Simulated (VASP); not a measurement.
Runs of VASP 6.6.1 on LiNbO3. The structure is that of space group R-3 (No. 148), or close to it. The cells are those of the table. 

```csv
cell,gap on the mesh (eV),largest force (eV/Å)
"a = 5.325 Å, angles 62.9°, 10 atoms",2.12,1.00
"a = 5.338 Å, angles 57.6°, 10 atoms",(c),(b)
"a = 5.807 Å, angles 52.6°, 10 atoms",3.65,1.35
"a = 5.558 Å, angles 57.6°, 10 atoms",(a),1.20
"a = 5.747 Å, angles 50.9°, 10 atoms",3.87,0.53
```

Alike in all rows: task single point; level LDA; potentials or basis VASP PAW LDA potentials, release 64 (Li_sv, Nb_sv, O); no spin polarisation; k mesh 6 × 6 × 6; cutoff (eV) 520; smearing gaussian 0.05 eV.

Q: Fill in the values left out.

A: (a) 3.50; (b) 0.84; (c) 4.00.

Caveats: forces of over 1 eV/Å act on the atoms, so gaps and moduli don't describe the material at rest (some runs).

A k mesh can miss the band edges, and the runs leave out spin-orbit coupling on Nb.

Time and hardware: 5 timed runs behind this (LDA single point; inputs of 10 atoms) took 5.9 to 8.3 min of wall time each (median 6.1 min), on one MPI rank of AMD EPYC 7R13 (Zen 3). Launch command: `mpirun -np 1 vasp_std > vasp.out`. The hosts were shared with other jobs, which can slow a run.
